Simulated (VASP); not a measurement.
# SnTe (Fm-3m) in VASP: notebook, part 2 of 2

VASP 6.6.1. Earlier steps stand in the parts before.

### Step 4. Single point, PBE

File INCAR:

```
SYSTEM = SnTe
PREC = Accurate
ENCUT = 500
EDIFF = 1E-6
ISMEAR = 0
SIGMA = 0.01
LREAL = .FALSE.
LASPH = .TRUE.
NELM = 120
ALGO = Normal
ISIF = 2
LWAVE = .FALSE.
LCHARG = .FALSE.
GGA = PE
NBANDS = 28
GGA_COMPAT = .FALSE.
```

File KPOINTS:

```
regular mesh
0
G
  8 8 6
  0 0 0
```

File POSCAR:

```
SnTe
1.0
    4.5331959433      0.0000000000      0.0000000000
    0.0000000000      4.5331959433      0.0000000000
    0.0000000000      0.0000000000      6.4109071428
Sn Te
2 2
Direct
    0.0000000000      0.0000000000      0.0000000000
    0.5000000000      0.5000000000      0.5000000000
    0.5000000000      0.5000000000      0.0000000000
    0.0000000000      0.0000000000      0.5000000000
```

Potentials or basis: VASP PAW PBE potentials, release 64 (Sn_d, Te).

Started as:

```
$ cat potpaw_PBE.64/Sn_d/POTCAR potpaw_PBE.64/Te/POTCAR > POTCAR
$ mpirun -np 1 vasp_std > vasp.out
```

OUTCAR:

```text
SYSTEM = SnTe
   PREC = Accurate
   ENCUT = 500
   EDIFF = 1E-6
   ISMEAR = 0
   LREAL = .FALSE.
   LASPH = .TRUE.
   NELM = 120
   ISIF = 2
   GGA = PE

 ion  position               nearest neighbor table
   1  0.000  0.000  0.000-   4 3.21   4 3.21   3 3.21   3 3.21   3 3.21   3 3.21
   2  0.500  0.500  0.500-   3 3.21   3 3.21   4 3.21   4 3.21   4 3.21   4 3.21
   3  0.500  0.500  0.000-   2 3.21   2 3.21   1 3.21   1 3.21   1 3.21   1 3.21
   4  0.000  0.000  0.500-   1 3.21   1 3.21   2 3.21   2 3.21   2 3.21   2 3.21

  LATTYP: Found a simple tetragonal cell.
 ALAT       =     4.5331959433
 C/A-ratio  =     1.4142135533

  Lattice vectors:

 A1 = (   4.5331959433,   0.0000000000,   0.0000000000)
 A2 = (   0.0000000000,   4.5331959433,   0.0000000000)
 A3 = (   0.0000000000,   0.0000000000,   6.4109071428)

Analysis of symmetry for initial positions (statically):
=====================================================================
 Subroutine PRICEL returns following result:

  LATTYP: Found a face centered cubic cell.
 ALAT       =     6.4109071634

  Lattice vectors:

 A1 = (  -2.2665979716,  -2.2665979716,  -3.2054535714)
 A2 = (   2.2665979717,  -2.2665979717,  -3.2054535714)
 A3 = (   0.0000000000,  -4.5331959433,  -0.0000000000)

   2 primitive cells build up your supercell.

 Routine SETGRP: Setting up the symmetry group for a
 simple tetragonal supercell.

 Subroutine GETGRP returns: Found 16 space group operations
 (whereof 16 operations were pure point group operations)
 out of a pool of 16 trial point group operations.

The static configuration has the point symmetry D_4h.

Analysis of symmetry for dynamics (positions and initial velocities):
=====================================================================
 Subroutine PRICEL returns following result:

  LATTYP: Found a face centered cubic cell.
 ALAT       =     6.4109071634

  Lattice vectors:

 A1 = (  -2.2665979716,  -2.2665979716,  -3.2054535714)
 A2 = (   2.2665979717,  -2.2665979717,  -3.2054535714)
 A3 = (   0.0000000000,  -4.5331959433,  -0.0000000000)

   2 primitive cells build up your supercell.

 Routine SETGRP: Setting up the symmetry group for a
 simple tetragonal supercell.

 Subroutine GETGRP returns: Found 16 space group operations
 (whereof 16 operations were pure point group operations)
 out of a pool of 16 trial point group operations.

The dynamic configuration has the point symmetry D_4h.

 Subroutine INISYM returns: Found 16 space group operations
 (whereof 16 operations are pure point group operations),
 and found     2 'primitive' translations

----------------------------------------------------------------------------------------

                                     Primitive cell

  volume of cell :      65.8716

  direct lattice vectors                    reciprocal lattice vectors
    -2.266597972 -2.266597972 -3.205453571    -0.220594921  0.000000000 -0.155984165
     2.266597972 -2.266597972 -3.205453571     0.220594921  0.000000000 -0.155984165
     0.000000000 -4.533195943 -0.000000000    -0.000000000 -0.220594921  0.155984165

  length of vectors
     4.533195929  4.533195929  4.533195943     0.270172498  0.270172498  0.270172498
[... 24 lines left out ...]

  Length of vectors
     0.027574365  0.027574365  0.025997361

  Shift w.r.t. Gamma in fractional coordinates (k-lattice)
     0.000000000  0.000000000  0.000000000

 Subroutine IBZKPT returns following result:
 ===========================================

 Found     60 irreducible k-points:

 Following reciprocal coordinates:
            Coordinates               Weight
  0.000000  0.000000  0.000000      1.000000
  0.125000  0.000000  0.000000      4.000000
  0.250000  0.000000  0.000000      4.000000
  0.375000  0.000000  0.000000      4.000000
  0.500000  0.000000  0.000000      2.000000
  0.125000  0.125000  0.000000      4.000000
[... 16 lines left out ...]
  0.375000  0.125000  0.166667     16.000000
  0.500000  0.125000  0.166667      8.000000
 [... further k-points ...]
   k-points           NKPTS =     60   k-points in BZ     NKDIM =     60   number of bands    NBANDS=     28
   number of dos      NEDOS =    301   number of ions     NIONS =      4
   total plane-waves  NPLWV =  62208
   dimension x,y,z NGX =    36 NGY =   36 NGZ =   48
   dimension x,y,z NGXF=    72 NGYF=   72 NGZF=   96
   ions per type =               2   2
   NGX,Y,Z   is equivalent  to a cutoff of  13.20, 13.20, 12.45 a.u.
   NGXF,Y,Z  is equivalent  to a cutoff of  26.40, 26.40, 24.89 a.u.
 SYSTEM =  SnTe
   PREC   = accura    normal or accurate (medium, high low for compatibility)
   ISTART =      0    job   : 0-new  1-cont  2-samecut
   ICHARG =      2    charge: 1-file 2-atom 10-const
   ISPIN  =      1    spin polarized calculation?
   LNONCOLLINEAR =      F non collinear calculations
   LSORBIT =      F    spin-orbit coupling
   LASPH  =      T    aspherical Exc in radial PAW
   ENCUT  =  500.0 eV  36.75 Ry    6.06 a.u.   8.27  8.27 11.69*2*pi/ulx,y,z
   NELM   =    120;   NELMIN=  2; NELMDL= -5     # of ELM steps
   EDIFF  = 0.1E-05   stopping-criterion for ELM
   LREAL  =      F    real-space projection
   EDIFFG = 0.1E-04   stopping-criterion for IOM
   NSW    =      0    number of steps for IOM
   IBRION =     -1    ionic relax: 0-MD 1-quasi-New 2-CG
   NFREE  =      0    steps in history (QN), initial steepest desc. (CG)
   ISIF   =      2    stress and relaxation
   ISYM   =      2    0-nonsym 1-usesym 2-fastsym
   POTIM  = 0.5000    time-step for ionic-motion
   TEBEG  =    0.0;   TEEND  =   0.0 temperature during run
   PSTRESS=    0.0 pullay stress
   NELECT =      40.0000    total number of electrons
   NUPDOWN=      -1.0000    fix difference up-down
   EMIN   =  10.00;   EMAX   =-10.00  energy-range for DOS
   EFERMI =   0.00;   METHOD = LEGACY
   ISMEAR =     0;   SIGMA  =   0.01  broadening in eV -4-tet -1-fermi 0-gaus
   EFERMI_NEDOS =   21; number of points for ismear=-14 and -15
   IALGO  =     38    algorithm
   IMIX   =      4    mixing-type and parameters
     AMIX     =   0.40;   BMIX     =  1.00
     AMIX_MAG =   1.60;   BMIX_MAG =  1.00
  volume/ion in A,a.u.               =      32.94       222.26
  Fermi-wavevector in a.u.,A,eV,Ry     =   1.100319  2.079302 16.472604  1.210702
  Thomas-Fermi vector in A             =   2.236728
   LORBIT       =      0    0 simple, 1 ext, 2 COOP (PROOUT), +10 PAW based schemes
   GGA     = PE    functional components
   LHFCALC =     F    Hartree Fock is set to
   AEXX    =    0.0000 exact exchange contribution
   IVDW    =     0    specifies the selected vdW correction
   LEPSILON=     F    determine dielectric tensor
   LRPA    =     F    only Hartree local field effects (RPA)
 non-spin polarized calculation
 Gauss-broadening in eV      SIGMA  =   0.01
  energy-cutoff  :      500.00
  volume of cell :      131.74
 maximum number of plane-waves:      3400
 NGX is ok and might be reduce to    36

 number of electron      40.0000021 magnetization

 Free energy of the ion-electron system (eV)
  ---------------------------------------------------
  ext. energy  EPLUGINS =         0.00000000
  ---------------------------------------------------
  free energy    TOTEN  =       -15.12898474 eV

  energy without entropy =      -15.12898462  energy(sigma->0) =      -15.12898468

 E-fermi :   6.3466     XC(G=0):  -9.2633

 val. band max:        6.3204183417   @ k =   0.5000   0.0000   0.5000
 cond. band min:       6.3727728163   @ k =   0.5000   0.0000   0.5000
 fundamental gap:      0.0523544747
 Fermi energy:         6.3465955659

 k-point     1 :       0.0000    0.0000    0.0000
  band No.  band energies     occupation
      1     -15.5737      2.00000
      2     -15.5612      2.00000
      3     -15.5611      2.00000
      4     -15.5607      2.00000
      5     -15.5582      2.00000
      6     -15.5579      2.00000
[... 733 lines left out ...]
     27      11.3112      0.00000
     28      11.3112      0.00000

 [... further k-points ...]
[... 5 lines left out ...]
  --------------------------------------------------------------------------------------
  -------------------------------------------------------------------------------------
  Total        0.0058226      0.0058226     -0.0511693      0.0000000      0.0000000     -0.0000000
  in kB        0.0708110      0.0708110     -0.6222877      0.0000000      0.0000000     -0.0000000
  external PRESSURE =      -0.1602219 kB  Pullay stress =       0.0000000 kB

 VOLUME and BASIS-vectors are now :
 -----------------------------------------------------------------------------
  energy-cutoff  :      500.00
  volume of cell :      131.74
      direct lattice vectors                 reciprocal lattice vectors
     4.533195943  0.000000000  0.000000000     0.220594921  0.000000000  0.000000000
     0.000000000  4.533195943  0.000000000     0.000000000  0.220594921  0.000000000
     0.000000000  0.000000000  6.410907143     0.000000000  0.000000000  0.155984165

 POSITION                                       TOTAL-FORCE (eV/Angst)
 -----------------------------------------------------------------------------------
      0.00000      0.00000      0.00000         0.000000     -0.000000     -0.000000
      2.26660      2.26660      3.20545        -0.000000      0.000000      0.000000
      2.26660      2.26660      0.00000         0.000000     -0.000000     -0.000000
      0.00000      0.00000      3.20545         0.000000     -0.000000     -0.000000
 -----------------------------------------------------------------------------------
    total drift:                                0.000000      0.000000      0.000000

  FREE ENERGIE OF THE ION-ELECTRON SYSTEM (eV)
  ---------------------------------------------------
  free  energy   TOTEN  =       -15.1289847444 eV

  energy  without entropy=      -15.1289846201  energy(sigma->0) =      -15.12898468
```

stdout:

```text
POSCAR found type information on POSCAR SnTe
 POSCAR found :  2 types and       4 ions
 scaLAPACK will be used
 LDA part: xc-table for (Slater+PW92), standard interpolation
 POSCAR, INCAR and KPOINTS ok, starting setup
 FFT: planning ... GRIDC
 FFT: planning ... GRID_SOFT
 FFT: planning ... GRID
 WAVECAR not read
 entering main loop
```

Run time: 2.6 min. Hardware: 1 thread of Intel Xeon 8481C, shared host; peak memory 0.36 GiB.

Results:

| Quantity | Value |
| --- | --- |
| Free energy | -15.1290 eV |
| Pressure | 0.0 GPa |
| Band gap on the k mesh | 0.05 eV |

Levels at points of the mesh, in eV from the valence-band top:
| k point | band 17 | band 18 | band 19 | band 20 | band 21 | band 22 | band 23 | band 24 |
| --- | --- | --- | --- | --- | --- | --- | --- | --- |
| (0.00, 0.00, 0.00) | -3.49 | -2.00 | -2.00 | -2.00 | 2.38 | 3.25 | 3.25 | 3.25 |
| (0.50, 0.00, 0.00) | -1.85 | -1.85 | -0.97 | -0.97 | 0.95 | 0.95 | 1.09 | 1.09 |
| (0.50, 0.50, 0.00) | -3.49 | -3.49 | -3.49 | -3.49 | 2.38 | 2.38 | 4.68 | 4.68 |
| (0.00, 0.00, 0.50) | -2.84 | -2.84 | -1.91 | -1.91 | 1.90 | 1.90 | 3.18 | 3.18 |
| (0.50, 0.00, 0.50) | -1.67 | -1.67 | 0.00 | 0.00 | 0.05 | 0.05 | 0.45 | 0.45 |
| (0.50, 0.50, 0.50) | -4.50 | -4.50 | -0.81 | -0.81 | 0.86 | 0.86 | 4.59 | 4.59 |

Caveat: semilocal functionals underestimate gaps, and a narrow one can read as zero; spin-orbit coupling is left out, which moves the levels of the heavy elements. A k mesh can miss the band edges.
